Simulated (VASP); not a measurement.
# Fe2O3 (R-3c) in VASP: single point with PBE+U

Aim: the single point of Fe2O3 with PBE+U.

All numbers are computed with VASP 6.6.1; they aren't measurements. Logs are shortened: lines on timing, memory, paths and dates and some standing lists are left out, and cuts for length are marked.

## 1. The cell of the first run

Symmetry: R-3c, No. 167, trigonal system. The conventional cell has a = 5.038 Å, b = 5.038 Å, c = 13.772 Å, α = 90.00°, β = 90.00°, γ = 120.00°. Within 2.6 Å of Fe (site symmetry 3) lie 6 O at 1.95 to 2.12 Å. Within 2.9 Å of O (site symmetry 2) lie 4 Fe at 1.95 to 2.12 Å and 8 O at 2.67 to 2.89 Å.

## 2. Single point, PBE+U

Input file INCAR:

```
SYSTEM = Fe2O3
  PREC = Accurate
  ENCUT = 700
  EDIFF = 1E-6
  ISMEAR = -1
  SIGMA = 0.05
  LREAL = .FALSE.
  LASPH = .TRUE.
  NELM = 200
  ALGO = Normal
  ISIF = 2
  LWAVE = .FALSE.
  LCHARG = .FALSE.
  LMAXMIX = 4
  LDAU = .TRUE.
  LDAUTYPE = 2
  LDAUL = 2 -1
  LDAUU = 4 0
  LDAUJ = 0 0
  LDAUPRINT = 1
  GGA = PE
  NBANDS = 61
  GGA_COMPAT = .FALSE.
```

Input file KPOINTS:

```
Automatic mesh
0
G
  5 5 5
  0 0 0
```

Input file POSCAR:

```
Fe2O3
1.0
    2.5190000000      1.4543453300      4.5906666700
   -2.5190000000      1.4543453300      4.5906666700
    0.0000000000     -2.9086906600      4.5906666700
Fe O
4 6
Direct
    0.3553000000      0.3553000000      0.3553000000
    0.1447000000      0.1447000000      0.1447000000
    0.6447000000      0.6447000000      0.6447000000
    0.8553000000      0.8553000000      0.8553000000
    0.5559000000      0.9441000000      0.2500000000
    0.2500000000      0.5559000000      0.9441000000
    0.9441000000      0.2500000000      0.5559000000
    0.4441000000      0.0559000000      0.7500000000
    0.7500000000      0.4441000000      0.0559000000
    0.0559000000      0.7500000000      0.4441000000
```

Potentials or basis: VASP PAW PBE potentials, release 64 (Fe_sv, O).

Started as:

```sh
> cat potpaw_PBE.64/Fe_sv/POTCAR potpaw_PBE.64/O/POTCAR > POTCAR
> mpirun -np 1 vasp_std > vasp.out
```

OUTCAR:

```text
SYSTEM = Fe2O3
   PREC = Accurate
   ENCUT = 700
   EDIFF = 1E-6
   ISMEAR = -1
   LREAL = .FALSE.
   LASPH = .TRUE.
   NELM = 200
   ISIF = 2
   GGA = PE

 ion  position               nearest neighbor table
   1  0.355  0.355  0.355-  10 1.95   8 1.95   9 1.95   5 2.12   6 2.12   7 2.12
   2  0.145  0.145  0.145-   9 1.95   8 1.95  10 1.95   5 2.12   7 2.12   6 2.12
   3  0.645  0.645  0.645-   7 1.95   5 1.95   6 1.95   8 2.12   9 2.12  10 2.12
   4  0.855  0.855  0.855-   6 1.95   5 1.95   7 1.95   8 2.12  10 2.12   9 2.12
   5  0.556  0.944  0.250-   3 1.95   4 1.95   1 2.12   2 2.12
   6  0.250  0.556  0.944-   4 1.95   3 1.95   1 2.12   2 2.12
   7  0.944  0.250  0.556-   3 1.95   4 1.95   2 2.12   1 2.12
   8  0.444  0.056  0.750-   1 1.95   2 1.95   3 2.12   4 2.12
   9  0.750  0.444  0.056-   2 1.95   1 1.95   3 2.12   4 2.12
  10  0.056  0.750  0.444-   1 1.95   2 1.95   4 2.12   3 2.12

  LATTYP: Found a trigonal (rhomboedric) cell.
 ALAT       =     5.4345838676
 COS(alpha) =     0.5703114898

  Lattice vectors:

 A1 = (   2.5190000000,   1.4543453300,   4.5906666700)
 A2 = (  -2.5190000000,   1.4543453300,   4.5906666700)
 A3 = (   0.0000000000,  -2.9086906600,   4.5906666700)

Analysis of symmetry for initial positions (statically):
=====================================================================
 Subroutine PRICEL returns:
 Original cell was already a primitive cell.

 Routine SETGRP: Setting up the symmetry group for a
 trigonal (rhombohedral) supercell.

 Subroutine GETGRP returns: Found 12 space group operations
 (whereof  6 operations were pure point group operations)
 out of a pool of 12 trial point group operations.

The static configuration has the point symmetry S_6 .
 The point group associated with its full space group is D_3d.

Analysis of symmetry for dynamics (positions and initial velocities):
=====================================================================
 Subroutine PRICEL returns:
 Original cell was already a primitive cell.

 Routine SETGRP: Setting up the symmetry group for a
 trigonal (rhombohedral) supercell.

 Subroutine GETGRP returns: Found 12 space group operations
 (whereof  6 operations were pure point group operations)
 out of a pool of 12 trial point group operations.

The dynamic configuration has the point symmetry S_6 .
 The point group associated with its full space group is D_3d.

 Subroutine INISYM returns: Found 12 space group operations
 (whereof  6 operations are pure point group operations),
 and found     1 'primitive' translations

----------------------------------------------------------------------------------------

                                     Primitive cell

  volume of cell :     100.9073

  direct lattice vectors                    reciprocal lattice vectors
     2.519000000  1.454345330  4.590666670     0.198491465  0.114599101  0.072611095
    -2.519000000  1.454345330  4.590666670    -0.198491465  0.114599101  0.072611095
     0.000000000 -2.908690660  4.590666670     0.000000000 -0.229198201  0.072611095

  length of vectors
     5.434583868  5.434583868  5.434583869     0.240425012  0.240425012  0.240425012

  position of ions in fractional coordinates (direct lattice)
     0.355300000  0.355300000  0.355300000
     0.144700000  0.144700000  0.144700000
     0.644700000  0.644700000  0.644700000
     0.855300000  0.855300000  0.855300000
     0.555900000  0.944100000  0.250000000
     0.250000000  0.555900000  0.944100000
     0.944100000  0.250000000  0.555900000
     0.444100000  0.055900000  0.750000000
     0.750000000  0.444100000  0.055900000
[... 65 lines left out ...]
   dimension x,y,z NGX =    48 NGY =   48 NGZ =   48
   dimension x,y,z NGXF=    96 NGYF=   96 NGZF=   96
   ions per type =               4   6
   NGX,Y,Z   is equivalent  to a cutoff of  14.68, 14.68, 14.68 a.u.
   NGXF,Y,Z  is equivalent  to a cutoff of  29.37, 29.37, 29.37 a.u.
 SYSTEM =  Fe2O3
   PREC   = accura    normal or accurate (medium, high low for compatibility)
   ISTART =      0    job   : 0-new  1-cont  2-samecut
   ICHARG =      2    charge: 1-file 2-atom 10-const
   ISPIN  =      1    spin polarized calculation?
   LNONCOLLINEAR =      F non collinear calculations
   LSORBIT =      F    spin-orbit coupling
   LASPH  =      T    aspherical Exc in radial PAW
   ENCUT  =  700.0 eV  51.45 Ry    7.17 a.u.  11.72 11.72 11.72*2*pi/ulx,y,z
   NELM   =    200;   NELMIN=  2; NELMDL= -5     # of ELM steps
   EDIFF  = 0.1E-05   stopping-criterion for ELM
   LREAL  =      F    real-space projection
   EDIFFG = 0.1E-04   stopping-criterion for IOM
   NSW    =      0    number of steps for IOM
   IBRION =     -1    ionic relax: 0-MD 1-quasi-New 2-CG
   NFREE  =      0    steps in history (QN), initial steepest desc. (CG)
   ISIF   =      2    stress and relaxation
   ISYM   =      2    0-nonsym 1-usesym 2-fastsym
   POTIM  = 0.5000    time-step for ionic-motion
   TEBEG  =    0.0;   TEEND  =   0.0 temperature during run
   PSTRESS=    0.0 pullay stress
   NELECT =     100.0000    total number of electrons
   NUPDOWN=      -1.0000    fix difference up-down
   EMIN   =  10.00;   EMAX   =-10.00  energy-range for DOS
   EFERMI =   0.00;   METHOD = LEGACY
   ISMEAR =    -1;   SIGMA  =   0.05  broadening in eV -4-tet -1-fermi 0-gaus
   EFERMI_NEDOS =   21; number of points for ismear=-14 and -15
   IALGO  =     38    algorithm
   IMIX   =      4    mixing-type and parameters
     AMIX     =   0.40;   BMIX     =  1.00
     AMIX_MAG =   1.60;   BMIX_MAG =  1.00
  volume/ion in A,a.u.               =      10.09        68.10
  Fermi-wavevector in a.u.,A,eV,Ry     =   1.632177  3.084367 36.245945  2.664002
  Thomas-Fermi vector in A             =   2.724191
   LORBIT       =      0    0 simple, 1 ext, 2 COOP (PROOUT), +10 PAW based schemes
 LDA+U is selected, type is set to LDAUTYPE =  2
   angular momentum for each species LDAUL =     2   -1
   U (eV)           for each species LDAUU =   4.0  0.0
   J (eV)           for each species LDAUJ =   0.0  0.0
   GGA     = PE    functional components
   LHFCALC =     F    Hartree Fock is set to
   AEXX    =    0.0000 exact exchange contribution
   IVDW    =     0    specifies the selected vdW correction
   LEPSILON=     F    determine dielectric tensor
   LRPA    =     F    only Hartree local field effects (RPA)
 non-spin polarized calculation
  energy-cutoff  :      700.00
  volume of cell :      100.91
 maximum number of plane-waves:      4268
   NGX = 23   NGY = 23   NGZ = 23

atom =   1  type =  1  l = 2

 onsite density matrix

spin component  1
[... 116 lines left out ...]
  o =  0.2111  v =  0.1293 -0.0000  0.0000 -0.7563 -0.6413  0.0000  0.0000  0.0000  0.0000  0.0000      0.0000  0.0000  0.0000  0.0000  0.0000  0.0000  0.0000  0.0000  0.0000  0.0000
  o =  0.2111  v =  0.0000  0.0000  0.0000  0.0000  0.0000  0.1293 -0.0000  0.0000 -0.7563 -0.6413      0.0000  0.0000  0.0000  0.0000  0.0000  0.0000  0.0000  0.0000  0.0000  0.0000
  o =  0.2111  v =  0.6413 -0.7563 -0.0000  0.0000  0.1293  0.0000  0.0000  0.0000  0.0000  0.0000      0.0000  0.0000  0.0000  0.0000  0.0000  0.0000  0.0000  0.0000  0.0000  0.0000
  o =  0.2111  v =  0.0000  0.0000  0.0000  0.0000  0.0000  0.6413 -0.7563 -0.0000  0.0000  0.1293      0.0000  0.0000  0.0000  0.0000  0.0000  0.0000  0.0000  0.0000  0.0000  0.0000
  o =  0.5722  v =  0.0000  0.0000 -1.0000 -0.0000  0.0000  0.0000  0.0000  0.0000  0.0000  0.0000      0.0000  0.0000  0.0000  0.0000  0.0000  0.0000  0.0000  0.0000  0.0000  0.0000
  o =  0.5722  v =  0.0000  0.0000  0.0000  0.0000  0.0000  0.0000  0.0000 -1.0000 -0.0000  0.0000      0.0000  0.0000  0.0000  0.0000  0.0000  0.0000  0.0000  0.0000  0.0000  0.0000
  o =  0.8726  v =  0.0000  0.0000  0.0000  0.0000  0.0000  0.1495  0.0000 -0.0000  0.6542 -0.7414      0.0000  0.0000  0.0000  0.0000  0.0000  0.0000  0.0000  0.0000  0.0000  0.0000
  o =  0.8726  v =  0.1495  0.0000 -0.0000  0.6542 -0.7414  0.0000  0.0000  0.0000  0.0000  0.0000      0.0000  0.0000  0.0000  0.0000  0.0000  0.0000  0.0000  0.0000  0.0000  0.0000
  o =  0.8726  v = -0.7414 -0.6542 -0.0000  0.0000 -0.1495  0.0000  0.0000  0.0000  0.0000  0.0000      0.0000  0.0000  0.0000  0.0000  0.0000  0.0000  0.0000  0.0000  0.0000  0.0000
  o =  0.8726  v =  0.0000  0.0000  0.0000  0.0000  0.0000 -0.7414 -0.6542 -0.0000  0.0000 -0.1495      0.0000  0.0000  0.0000  0.0000  0.0000  0.0000  0.0000  0.0000  0.0000  0.0000

 number of electron     100.0000024 magnetization

 Free energy of the ion-electron system (eV)
  ---------------------------------------------------
  ext. energy  EPLUGINS =         0.00000000
  ---------------------------------------------------
  free energy    TOTEN  =       -58.52920061 eV

  energy without entropy =      -58.45417894  energy(sigma->0) =      -58.49168977

 E-fermi :   6.0316     XC(G=0): -11.9012

 val. band max:        6.0311958298   @ k =  -0.4000   0.2000   0.0000
 cond. band min:       6.0457055192   @ k =   0.4000   0.0000  -0.0000
 fundamental gap:      0.0145096895
 Fermi energy:         6.0315937385

 k-point     1 :       0.0000    0.0000    0.0000
  band No.  band energies     occupation
      1     -80.7328      2.00000
      2     -80.7298      2.00000
      3     -80.7283      2.00000
      4     -80.7259      2.00000
      5     -47.0240      2.00000
      6     -47.0159      2.00000
[... 1205 lines left out ...]
     60       9.3990      0.00000
     61      14.0370      0.00000

------------------------ aborting loop because EDIFF is reached ----------------------------------------

  FORCE on cell =-STRESS in cart. coord.  units (eV):
  Direction    XX          YY          ZZ          XY          YZ          ZX
  --------------------------------------------------------------------------------------
  -------------------------------------------------------------------------------------
  Total      -15.0039481    -15.0039482    -14.4661062     -0.0000000     -0.0000000      0.0000000
  in kB     -238.2283365   -238.2283371   -229.6886378     -0.0000000     -0.0000000      0.0000000
  external PRESSURE =    -235.3817705 kB  Pullay stress =       0.0000000 kB

 VOLUME and BASIS-vectors are now :
 -----------------------------------------------------------------------------
  energy-cutoff  :      700.00
  volume of cell :      100.91
      direct lattice vectors                 reciprocal lattice vectors
     2.519000000  1.454345330  4.590666670     0.198491465  0.114599101  0.072611095
    -2.519000000  1.454345330  4.590666670    -0.198491465  0.114599101  0.072611095
     0.000000000 -2.908690660  4.590666670     0.000000000 -0.229198201  0.072611095

 POSITION                                       TOTAL-FORCE (eV/Angst)
 -----------------------------------------------------------------------------------
      0.00000      0.00000      4.89319        -0.000000     -0.000000     -0.825362
      0.00000      0.00000      1.99281        -0.000000     -0.000000      0.825362
      0.00000      0.00000      8.87881        -0.000000     -0.000000      0.825362
      0.00000      0.00000     11.77919        -0.000000     -0.000000     -0.825362
     -0.97788      1.45435      8.03367         0.276583     -0.000000      0.000000
     -0.77056     -1.57404      8.03367        -0.138291      0.239528      0.000000
      1.74844      0.11969      8.03367        -0.138291     -0.239528      0.000000
      0.97788     -1.45435      5.73833        -0.276583     -0.000000     -0.000000
      0.77056      1.57404      5.73833         0.138291     -0.239528      0.000000
     -1.74844     -0.11969      5.73833         0.138291      0.239528      0.000000
 -----------------------------------------------------------------------------------
    total drift:                               -0.000000      0.000000      0.000000

  FREE ENERGIE OF THE ION-ELECTRON SYSTEM (eV)
  ---------------------------------------------------
  free  energy   TOTEN  =       -58.5292006121 eV

  energy  without entropy=      -58.4541789361  energy(sigma->0) =      -58.49168977
```

Run time: 4.9 min. Hardware: 1 thread of Intel Xeon Platinum 8488C (Sapphire Rapids), shared host; peak memory 0.4 GiB.

What came out:

* Free energy: -58.5292 eV
* Pressure: -23.5 GPa
* Largest force: 0.825 eV/Å
* Band gap on the k mesh: 0.02 eV (least direct gap 0.07 eV)

Forces on the atoms (eV/Å):
```
Fe   0.000  0.000 -0.825
Fe   0.000  0.000  0.825
Fe   0.000  0.000  0.825
Fe   0.000  0.000 -0.825
O    0.277  0.000  0.000
O   -0.138  0.240  0.000
O   -0.138 -0.240  0.000
O   -0.277  0.000  0.000
O    0.138 -0.240  0.000
O    0.138  0.240  0.000
```

Eigenvalues of the final occupation matrices:
| site | spin | trace | eigenvalues |
| --- | --- | --- | --- |
| site 1 d | 1 | 2.74 | 0.21 0.21 0.57 0.87 0.87 |
| site 1 d | 2 | 2.74 | 0.21 0.21 0.57 0.87 0.87 |
| site 2 d | 1 | 2.74 | 0.21 0.21 0.57 0.87 0.87 |
| site 2 d | 2 | 2.74 | 0.21 0.21 0.57 0.87 0.87 |
| site 3 d | 1 | 2.74 | 0.21 0.21 0.57 0.87 0.87 |
| site 3 d | 2 | 2.74 | 0.21 0.21 0.57 0.87 0.87 |
| site 4 d | 1 | 2.74 | 0.21 0.21 0.57 0.87 0.87 |
| site 4 d | 2 | 2.74 | 0.21 0.21 0.57 0.87 0.87 |

Caveat: the cell stands under tension; the smearing spreads over this small gap; semilocal functionals underestimate gaps, and a narrow one can read as zero; the run has no spin polarisation.
